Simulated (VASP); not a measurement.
# MgSi2S (an interface model) in VASP: single point with LDA

Aim: the single point of MgSi2S (an interface model) with LDA.

Everything below comes from runs of VASP 6.6.1. Logs are shortened: lines on timing, memory, paths and dates and some standing lists are left out, and cuts for length are marked.

**1. The cell of the first run**

The cell holds layers of an interface, 16 atoms: a = 3.819 Å, b = 5.401 Å, c = 15.806 Å, α = 90.00°, β = 90.00°, γ = 90.00°.

**2. Single point, LDA**

INCAR reads:

```
ALGO     = Fast           # electronic algorithm
EDIFF    = 1E-7           # SCF threshold, eV
ENCUT    = 520            # plane-wave cutoff, eV
ISIF     = 2              # what is computed and relaxed
ISMEAR   = 0              # smearing method
LASPH    = T              # aspherical terms in the spheres
LCHARG   = F              # write CHGCAR
LREAL    = Auto         
LWAVE    = F              # write WAVECAR
NBANDS   = 46             # bands
NELM     = 100            # most SCF steps
PREC     = Accurate       # precision mode
SIGMA    = 0.03           # smearing width, eV
```

KPOINTS reads:

```
k-points
0
Gamma
  8 6 2
```

POSCAR reads:

```
MgSi2S
1.0
    3.8194131438      0.0000000000      0.0000000000
    0.0000000000      5.4014658538      0.0000000000
    0.0000000000      0.0000000000     15.8057857577
Si Mg S
8 4 4
Direct
    0.0000000000     -0.0270496766      0.0049086996
    0.5000000000      0.2162997770      0.0017765573
    0.5000000000      0.4493318387      0.1251472396
    0.0000000000      0.6952979023      0.1176665386
    0.0000000000     -0.0506681613      0.2373230856
    0.5000000000      0.1952979023      0.2448037867
    0.5000000000      0.4729503234      0.3575616257
    0.0000000000      0.7162997770      0.3606937679
    0.0000000000      0.0152631418      0.4851738597
    0.5000000000      0.5478358054      0.6134960668
    0.0000000000      0.0478358054      0.7489742585
    0.5000000000      0.5152631418      0.8772964655
    0.5000000000      0.2930034645      0.4855827828
    0.0000000000      0.8100177469      0.6206904771
    0.5000000000      0.3100177469      0.7417798482
    0.0000000000      0.7930034645      0.8768875425
```

Potentials or basis: VASP PAW LDA potentials, release 64 (Si, Mg, S).

Started as:

```console
$ cat potpaw_LDA.64/Si/POTCAR potpaw_LDA.64/Mg/POTCAR potpaw_LDA.64/S/POTCAR > POTCAR
$ mpirun -np 1 vasp_std > vasp.out
```

OUTCAR:

```text
EDIFF = 1E-7
   ENCUT = 520
   ISIF = 2
   ISMEAR = 0
   LASPH = T
   LREAL = Auto
   NELM = 100
   PREC = Accurate

 ion  position               nearest neighbor table
   1  0.000  0.973  0.005-  16 2.24   2 2.32   2 2.32   4 2.33
   2  0.500  0.216  0.002-   1 2.32   1 2.32   3 2.32  12 2.55
   3  0.500  0.449  0.125-   2 2.32   4 2.33   4 2.33   6 2.34
   4  0.000  0.695  0.118-   1 2.33   3 2.33   3 2.33   5 2.34
   5  0.000  0.949  0.237-   8 2.32   6 2.33   6 2.33   4 2.34
   6  0.500  0.195  0.245-   7 2.33   5 2.33   5 2.33   3 2.34
[... 8 lines left out ...]
  15  0.500  0.310  0.742-  11 2.38  11 2.38  10 2.40  12 2.41
  16  0.000  0.793  0.877-   1 2.24  12 2.43  12 2.43  11 2.45

  LATTYP: Found a simple orthorhombic cell.
 ALAT       =     3.8194131438
 B/A-ratio  =     1.4142135586
 C/A-ratio  =     4.1382760028

  Lattice vectors:

 A1 = (   3.8194131438,   0.0000000000,   0.0000000000)
 A2 = (   0.0000000000,   5.4014658538,   0.0000000000)
 A3 = (   0.0000000000,   0.0000000000,  15.8057857577)

Analysis of symmetry for initial positions (statically):
=====================================================================
 Subroutine PRICEL returns:
 Original cell was already a primitive cell.

 Routine SETGRP: Setting up the symmetry group for a
 simple orthorhombic supercell.

 Subroutine GETGRP returns: Found  4 space group operations
 (whereof  2 operations were pure point group operations)
 out of a pool of  8 trial point group operations.

The static configuration has the point symmetry C_1h.
 The point group associated with its full space group is C_2v.

Analysis of symmetry for dynamics (positions and initial velocities):
=====================================================================
 Subroutine PRICEL returns:
 Original cell was already a primitive cell.

 Routine SETGRP: Setting up the symmetry group for a
 simple orthorhombic supercell.

 Subroutine GETGRP returns: Found  4 space group operations
 (whereof  2 operations were pure point group operations)
 out of a pool of  8 trial point group operations.

The dynamic configuration has the point symmetry C_1h.
 The point group associated with its full space group is C_2v.

 Subroutine INISYM returns: Found  4 space group operations
 (whereof  2 operations are pure point group operations),
 and found     1 'primitive' translations

----------------------------------------------------------------------------------------

                                     Primitive cell

  volume of cell :     326.0802

  direct lattice vectors                    reciprocal lattice vectors
     3.819413144  0.000000000  0.000000000     0.261820327  0.000000000  0.000000000
     0.000000000  5.401465854  0.000000000     0.000000000  0.185134929  0.000000000
     0.000000000  0.000000000 15.805785758     0.000000000  0.000000000  0.063267971

  length of vectors
     3.819413144  5.401465854 15.805785758     0.261820327  0.185134929  0.063267971

  position of ions in fractional coordinates (direct lattice)
     0.000000000  0.972950323  0.004908700
     0.500000000  0.216299777  0.001776557
     0.500000000  0.449331839  0.125147240
     0.000000000  0.695297902  0.117666539
     0.000000000  0.949331839  0.237323086
     0.500000000  0.195297902  0.244803787
[... 8 lines left out ...]
     0.500000000  0.310017747  0.741779848
     0.000000000  0.793003465  0.876887543

  ion indices of the primitive-cell ions
   primitive index   ion index
                 1           1
                 2           2
                 3           3
                 4           4
                 5           5
                 6           6
[... 8 lines left out ...]
                15          15
                16          16

----------------------------------------------------------------------------------------

 KPOINTS: k-points

Automatic generation of k-mesh.
 Grid dimensions read from file:
 generate k-points for:    8    6    2

 Generating k-lattice:

  Cartesian coordinates                     Fractional coordinates (reciprocal lattice)
     0.032727541  0.000000000  0.000000000     0.125000000  0.000000000  0.000000000
     0.000000000  0.030855822  0.000000000     0.000000000  0.166666667  0.000000000
     0.000000000  0.000000000  0.031633986     0.000000000  0.000000000  0.500000000

  Length of vectors
     0.032727541  0.030855822  0.031633986

  Shift w.r.t. Gamma in fractional coordinates (k-lattice)
     0.000000000  0.000000000  0.000000000

 Subroutine IBZKPT returns following result:
 ===========================================

 Found     40 irreducible k-points:

 Following reciprocal coordinates:
            Coordinates               Weight
  0.000000  0.000000  0.000000      1.000000
  0.125000  0.000000  0.000000      2.000000
  0.250000  0.000000  0.000000      2.000000
  0.375000  0.000000  0.000000      2.000000
  0.500000  0.000000  0.000000      1.000000
  0.000000  0.166667  0.000000      2.000000
[... 16 lines left out ...]
  0.250000  0.000000  0.500000      2.000000
  0.375000  0.000000  0.500000      2.000000
 [... further k-points ...]
   k-points           NKPTS =     40   k-points in BZ     NKDIM =     40   number of bands    NBANDS=     46
   number of dos      NEDOS =    301   number of ions     NIONS =     16
   total plane-waves  NPLWV = 134400
   dimension x,y,z NGX =    28 NGY =   40 NGZ =  120
   dimension x,y,z NGXF=    56 NGYF=   80 NGZF=  240
   ions per type =               8   4   4
   NGX,Y,Z   is equivalent  to a cutoff of  12.19, 12.31, 12.62 a.u.
   NGXF,Y,Z  is equivalent  to a cutoff of  24.37, 24.62, 25.24 a.u.
 SYSTEM =  unknown system
   PREC   = accura    normal or accurate (medium, high low for compatibility)
   ISTART =      0    job   : 0-new  1-cont  2-samecut
   ICHARG =      2    charge: 1-file 2-atom 10-const
   ISPIN  =      1    spin polarized calculation?
   LNONCOLLINEAR =      F non collinear calculations
   LSORBIT =      F    spin-orbit coupling
   LASPH  =      T    aspherical Exc in radial PAW
   ENCUT  =  520.0 eV  38.22 Ry    6.18 a.u.   7.10 10.04 29.39*2*pi/ulx,y,z
   NELM   =    100;   NELMIN=  2; NELMDL= -5     # of ELM steps
   EDIFF  = 0.1E-06   stopping-criterion for ELM
   LREAL  =      T    real-space projection
   EDIFFG = 0.1E-05   stopping-criterion for IOM
   NSW    =      0    number of steps for IOM
   IBRION =     -1    ionic relax: 0-MD 1-quasi-New 2-CG
   NFREE  =      0    steps in history (QN), initial steepest desc. (CG)
   ISIF   =      2    stress and relaxation
   ISYM   =      2    0-nonsym 1-usesym 2-fastsym
   POTIM  = 0.5000    time-step for ionic-motion
   TEBEG  =    0.0;   TEEND  =   0.0 temperature during run
   PSTRESS=    0.0 pullay stress
   NELECT =      64.0000    total number of electrons
   NUPDOWN=      -1.0000    fix difference up-down
   EMIN   =  10.00;   EMAX   =-10.00  energy-range for DOS
   EFERMI =   0.00;   METHOD = LEGACY
   ISMEAR =     0;   SIGMA  =   0.03  broadening in eV -4-tet -1-fermi 0-gaus
   EFERMI_NEDOS =   21; number of points for ismear=-14 and -15
   IALGO  =     68    algorithm
   IMIX   =      4    mixing-type and parameters
     AMIX     =   0.40;   BMIX     =  1.00
     AMIX_MAG =   1.60;   BMIX_MAG =  1.00
  volume/ion in A,a.u.               =      20.38       137.53
  Fermi-wavevector in a.u.,A,eV,Ry     =   0.951393  1.797872 12.315300  0.905149
  Thomas-Fermi vector in A             =   2.079859
   LORBIT       =      0    0 simple, 1 ext, 2 COOP (PROOUT), +10 PAW based schemes
   GGA     = CA    functional components
   LHFCALC =     F    Hartree Fock is set to
   AEXX    =    0.0000 exact exchange contribution
   IVDW    =     0    specifies the selected vdW correction
   LEPSILON=     F    determine dielectric tensor
   LRPA    =     F    only Hartree local field effects (RPA)
 non-spin polarized calculation
 RMM-DIIS sequential band-by-band and
 Gauss-broadening in eV      SIGMA  =   0.03
  energy-cutoff  :      520.00
  volume of cell :      326.08
 maximum number of plane-waves:      8824
   NGX = 15   NGY = 21   NGZ = 59

 number of electron      63.9999998 magnetization

 Free energy of the ion-electron system (eV)
  ---------------------------------------------------
  ext. energy  EPLUGINS =         0.00000000
  ---------------------------------------------------
  free energy    TOTEN  =       -83.23834873 eV

  energy without entropy =      -83.23834873  energy(sigma->0) =      -83.23834873

 E-fermi :   4.8384     XC(G=0):  -9.3574

 val. band max:        4.6672507943   @ k =   0.0000   0.0000   0.5000
 cond. band min:       5.5004982081   @ k =   0.0000   0.0000   0.0000
 fundamental gap:      0.8332474138
 Fermi energy:         4.8383989071

 k-point     1 :       0.0000    0.0000    0.0000
  band No.  band energies     occupation
      1      -9.3240      2.00000
      2      -9.2346      2.00000
      3      -8.6049      2.00000
      4      -8.0600      2.00000
      5      -6.8036      2.00000
      6      -5.6628      2.00000
[... 36 lines left out ...]
     43       8.2250      0.00000
     44       8.6413      0.00000

 k-point     2 :       0.1250    0.0000    0.0000
  band No.  band energies     occupation
      1      -9.2640      2.00000
      2      -9.1825      2.00000
      3      -8.5535      2.00000
      4      -8.0396      2.00000
      5      -6.6704      2.00000
      6      -5.5339      2.00000
[... 36 lines left out ...]
     43       8.3133      0.00000
     44       8.6754      0.00000

 k-point     3 :       0.2500    0.0000    0.0000
  band No.  band energies     occupation
      1      -9.1087      2.00000
      2      -9.0496      2.00000
      3      -8.4180      2.00000
      4      -8.0021      2.00000
      5      -6.2746      2.00000
      6      -5.1521      2.00000
[... 36 lines left out ...]
     43       8.3858      0.00000
     44       8.4038      0.00000

 k-point     4 :       0.3750    0.0000    0.0000
  band No.  band energies     occupation
      1      -8.9341      2.00000
      2      -8.9058      2.00000
      3      -8.2453      2.00000
      4      -8.0048      2.00000
      5      -5.6318      2.00000
      6      -4.5356      2.00000
[... 882 lines left out ...]
     43       8.4159      0.00000
     44       8.7893      0.00000

 k-point    23 :       0.2500    0.0000    0.5000
  band No.  band energies     occupation
      1      -9.1064      2.00000
      2      -9.0524      2.00000
      3      -8.4172      2.00000
      4      -8.0022      2.00000
      5      -6.2758      2.00000
      6      -5.1499      2.00000
[... 36 lines left out ...]
     43       8.3354      0.00000
     44       8.3913      0.00000

 k-point    24 :       0.3750    0.0000    0.5000
  band No.  band energies     occupation
      1      -8.9329      2.00000
      2      -8.9070      2.00000
      3      -8.2452      2.00000
      4      -8.0048      2.00000
      5      -5.6318      2.00000
      6      -4.5367      2.00000
[... 36 lines left out ...]
     43       8.2244      0.00000
     44       8.4348      0.00000

 [... further k-points ...]

 [bands above 44 left out]

------------------------ aborting loop because EDIFF is reached ----------------------------------------

  FORCE on cell =-STRESS in cart. coord.  units (eV):
  Direction    XX          YY          ZZ          XY          YZ          ZX
  --------------------------------------------------------------------------------------
  -------------------------------------------------------------------------------------
  Total        4.0989198      5.0647078      0.9338470      0.0000000      0.0000000      0.0000000
  in kB       20.1398227     24.8851702      4.5884069      0.0000000      0.0000000      0.0000000
  external PRESSURE =      16.5378000 kB  Pullay stress =       0.0000000 kB

 VOLUME and BASIS-vectors are now :
 -----------------------------------------------------------------------------
  energy-cutoff  :      520.00
  volume of cell :      326.08
      direct lattice vectors                 reciprocal lattice vectors
     3.819413144  0.000000000  0.000000000     0.261820327  0.000000000  0.000000000
     0.000000000  5.401465854  0.000000000     0.000000000  0.185134929  0.000000000
     0.000000000  0.000000000 15.805785758     0.000000000  0.000000000  0.063267971

 POSITION                                       TOTAL-FORCE (eV/Angst)
 -----------------------------------------------------------------------------------
      0.00000      5.25536      0.07759         0.000000     -0.004567     -0.020169
      1.90971      1.16834      0.02808         0.000000     -0.003640     -0.004032
      1.90971      2.42705      1.97805         0.000000     -0.000037     -0.001885
      0.00000      3.75563      1.85981         0.000000     -0.001754      0.000149
      0.00000      5.12778      3.75108         0.000000     -0.000037      0.001885
      1.90971      1.05489      3.86932         0.000000     -0.001754     -0.000149
[... 8 lines left out ...]
      1.90971      1.67455     11.72441         0.000000      0.004810     -0.004635
      0.00000      4.28338     13.85990         0.000000      0.004187     -0.004859
 -----------------------------------------------------------------------------------
    total drift:                                0.000000      0.017695      0.000001

  FREE ENERGIE OF THE ION-ELECTRON SYSTEM (eV)
  ---------------------------------------------------
  free  energy   TOTEN  =       -83.2383487346 eV

  energy  without entropy=      -83.2383487346  energy(sigma->0) =      -83.23834873
```

Run time: 11 min. Hardware: 1 thread of AMD EPYC 9R45 (Zen 5), shared host; peak memory 0.48 GiB.

What came out:

```
Free energy            : -83.2383 eV
Pressure               : 1.7 GPa
Largest force          : 0.021 eV/Å
Band gap on the k mesh : 0.83 eV
```

Forces on the atoms (eV/Å):
```
Si   0.000 -0.005 -0.020
Si   0.000 -0.004 -0.004
Si   0.000  0.000 -0.002
Si   0.000 -0.002  0.000
Si   0.000  0.000  0.002
Si   0.000 -0.002  0.000
Si   0.000 -0.005  0.020
Si   0.000 -0.004  0.004
Mg   0.000  0.004  0.008
Mg   0.000 -0.003  0.000
Mg   0.000 -0.003  0.000
Mg   0.000  0.004 -0.008
S    0.000  0.004  0.005
S    0.000  0.005  0.005
S    0.000  0.005 -0.005
S    0.000  0.004 -0.005
```

Stress tensor (GPa, compression positive):
```
2.01 0.00 0.00
0.00 2.49 0.00
0.00 0.00 0.46
```
